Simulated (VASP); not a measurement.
# TiO2 (P4_2/mnm) in VASP: notebook, part 2 of 2

VASP 6.6.1.

## Step 3: Single point, r2SCAN

Contents of POSCAR:

```
TiO2
1.0
    4.5914140000      0.0000000000      0.0000000000
    0.0000000000      4.5914140000      0.0000000000
    0.0000000000      0.0000000000      2.9411390000
Ti O
2 4
Direct
    0.0000000000      0.0000000000      0.0000000000
    0.5000000000      0.5000000000      0.5000000000
    0.3044860000      0.3044860000      0.0000000000
    0.6955140000      0.6955140000      0.0000000000
    0.1955140000      0.8044860000      0.5000000000
    0.8044860000      0.1955140000      0.5000000000
```

Contents of INCAR.step1:

```
ALGO     = Normal         # electronic algorithm
EDIFF    = 1E-5           # SCF threshold, eV
ENCUT    = 580            # plane-wave cutoff, eV
GGA      = PE             # functional
GGA_COMPAT= False        
ISMEAR   = -1             # smearing method
LASPH    = True           # aspherical terms in the spheres
LCHARG   = False          # write CHGCAR
LREAL    = False          # projectors in reciprocal space
LWAVE    = True           # write WAVECAR
NBANDS   = 33             # bands
NELM     = 120            # most SCF steps
PREC     = Accurate       # precision mode
SIGMA    = 0.05           # smearing width, eV
```

Contents of INCAR.step2:

```
ALGO     = Normal         # electronic algorithm
EDIFF    = 1E-6           # SCF threshold, eV
ENCUT    = 580            # plane-wave cutoff, eV
GGA_COMPAT= False        
ISIF     = 2              # what is computed and relaxed
ISMEAR   = -1             # smearing method
ISTART   = 1            
LASPH    = True           # aspherical terms in the spheres
LCHARG   = True           # write CHGCAR
LELF     = True           # ELF
LMIXTAU  = True         
LREAL    = False          # projectors in reciprocal space
LVHAR    = True         
LWAVE    = False          # write WAVECAR
METAGGA  = R2SCAN         # meta-GGA
NBANDS   = 33             # bands
NELM     = 120            # most SCF steps
PREC     = Accurate       # precision mode
SIGMA    = 0.05           # smearing width, eV
```

Contents of KPOINTS:

```
k-points
0
Gamma
  4 4 2
```

Potentials or basis: VASP PAW PBE potentials, release 64 (Ti_sv, O).

Run with:

```sh
$ cat potpaw_PBE.64/Ti_sv/POTCAR potpaw_PBE.64/O/POTCAR > POTCAR
$ cp INCAR.step1 INCAR
$ mpirun -np 1 vasp_std > vasp.out
$ cp INCAR.step2 INCAR
$ mpirun -np 1 vasp_std > vasp.out
```

OUTCAR:

```text
EDIFF = 1E-6
   ENCUT = 580
   ISIF = 2
   ISMEAR = -1
   ISTART = 1
   LASPH = True
   LREAL = False
   METAGGA = R2SCAN
   NELM = 120
   PREC = Accurate

 ion  position               nearest neighbor table
   1  0.000  0.000  0.000-   5 1.94   6 1.94   5 1.94   6 1.94   3 1.98   4 1.98
   2  0.500  0.500  0.500-   3 1.94   4 1.94   3 1.94   4 1.94   5 1.98   6 1.98
   3  0.304  0.304  0.000-   2 1.94   2 1.94   1 1.98
   4  0.696  0.696  0.000-   2 1.94   2 1.94   1 1.98
   5  0.196  0.804  0.500-   1 1.94   1 1.94   2 1.98
   6  0.804  0.196  0.500-   1 1.94   1 1.94   2 1.98

  LATTYP: Found a simple tetragonal cell.
 ALAT       =     4.5914140000
 C/A-ratio  =     0.6405736882

  Lattice vectors:

 A1 = (   4.5914140000,   0.0000000000,   0.0000000000)
 A2 = (   0.0000000000,   4.5914140000,   0.0000000000)
 A3 = (   0.0000000000,   0.0000000000,   2.9411390000)

Analysis of symmetry for initial positions (statically):
=====================================================================
 Subroutine PRICEL returns:
[... 170 lines left out ...]
 cond. band min:       6.8082322025   @ k =   0.0000   0.0000   0.0000
 fundamental gap:      2.1520661252
 Fermi energy:         5.7272577057

 k-point     1 :       0.0000    0.0000    0.0000
  band No.  band energies     occupation
      1     -54.5839      2.00000
      2     -54.5656      2.00000
      3     -29.8574      2.00000
      4     -29.8574      2.00000
      5     -29.6733      2.00000
      6     -29.6733      2.00000
[... 421 lines left out ...]
     32      10.8972      0.00000
     33      10.9968      0.00000

------------------------ aborting loop because EDIFF is reached ----------------------------------------

  FORCE on cell =-STRESS in cart. coord.  units (eV):
  Direction    XX          YY          ZZ          XY          YZ          ZX
  --------------------------------------------------------------------------------------
  -------------------------------------------------------------------------------------
  Total        0.8463811      0.8463811      2.6723962     -0.0000000      0.0000000      0.0000000
  in kB       21.8709718     21.8709718     69.0562465     -0.0000000      0.0000000      0.0000000
  external PRESSURE =      37.5993967 kB  Pullay stress =       0.0000000 kB

 VOLUME and BASIS-vectors are now :
 -----------------------------------------------------------------------------
  energy-cutoff  :      580.00
  volume of cell :       62.00
      direct lattice vectors                 reciprocal lattice vectors
     4.591414000  0.000000000  0.000000000     0.217797829  0.000000000  0.000000000
     0.000000000  4.591414000  0.000000000     0.000000000  0.217797829  0.000000000
     0.000000000  0.000000000  2.941139000     0.000000000  0.000000000  0.340004332

 POSITION                                       TOTAL-FORCE (eV/Angst)
 -----------------------------------------------------------------------------------
      0.00000      0.00000      0.00000        -0.000000      0.000000      0.000000
      2.29571      2.29571      1.47057        -0.000000      0.000000      0.000000
      1.39802      1.39802      0.00000        -0.236351     -0.236351     -0.000000
      3.19339      3.19339      0.00000         0.236351      0.236351      0.000000
      0.89769      3.69373      1.47057         0.236351     -0.236351     -0.000000
      3.69373      0.89769      1.47057        -0.236351      0.236351      0.000000
 -----------------------------------------------------------------------------------
    total drift:                                0.000000      0.000000      0.000000

  FREE ENERGIE OF THE ION-ELECTRON SYSTEM (eV)
  ---------------------------------------------------
  free  energy   TOTEN  =       -69.4669402703 eV

  energy  without entropy=      -69.4669402701  energy(sigma->0) =      -69.46694027
```

OSZICAR.step1:

```text
N       E                     dE             d eps       ncg     rms          rms(c)
DAV:   1     0.697513260251E+03    0.69751E+03   -0.25804E+04   792   0.186E+03
DAV:   2     0.367674230024E+02   -0.66075E+03   -0.61230E+03   856   0.542E+02
DAV:   3    -0.658090598184E+02   -0.10258E+03   -0.10055E+03  1067   0.200E+02
DAV:   4    -0.707709561943E+02   -0.49619E+01   -0.49485E+01  1126   0.422E+01
DAV:   5    -0.709556954654E+02   -0.18474E+00   -0.18473E+00  1095   0.673E+00    0.318E+01
DAV:   6    -0.534941314074E+02    0.17462E+02   -0.74982E+01   997   0.874E+01    0.103E+01
DAV:   7    -0.534690589139E+02    0.25072E-01   -0.11406E+01   984   0.298E+01    0.887E+00
DAV:   8    -0.533286222375E+02    0.14044E+00   -0.42569E-01  1014   0.572E+00    0.628E+00
DAV:   9    -0.533280471175E+02    0.57512E-03   -0.75264E-01   983   0.958E+00    0.224E+00
DAV:  10    -0.532805562688E+02    0.47491E-01   -0.27896E-01   991   0.525E+00    0.961E-01
DAV:  11    -0.532717075179E+02    0.88488E-02   -0.33132E-02  1046   0.120E+00    0.384E-01
DAV:  12    -0.532714838490E+02    0.22367E-03   -0.38503E-03  1038   0.787E-01    0.135E-01
DAV:  13    -0.532710974427E+02    0.38641E-03   -0.69956E-04  1062   0.324E-01    0.350E-02
DAV:  14    -0.532710888965E+02    0.85463E-05   -0.14883E-04  1070   0.100E-01    0.819E-03
DAV:  15    -0.532710894834E+02   -0.58697E-06   -0.99489E-06   583   0.298E-02
   1 F= -.53271089E+02 E0= -.53271089E+02  d E =-.560387E-08
```

It took 59 s on 1 thread of Intel Xeon 8481C, shared host; peak memory 0.19 GiB.

What came out:

```
Free energy            : -69.4669 eV
Pressure               : 3.8 GPa
Largest force          : 0.334 eV/Å
Band gap on the k mesh : 2.15 eV
```

Forces on the atoms (eV/Å):
```
Ti   0.000  0.000  0.000
Ti   0.000  0.000  0.000
O   -0.236 -0.236  0.000
O    0.236  0.236  0.000
O    0.236 -0.236  0.000
O   -0.236  0.236  0.000
```

Stress tensor (GPa, compression positive):
```
2.19 0.00 0.00
0.00 2.19 0.00
0.00 0.00 6.91
```

Caveat: the k points lie up to 1.07 Å⁻¹ apart; the PAW data sets were made with another functional, which shifts forces and pressure a little.
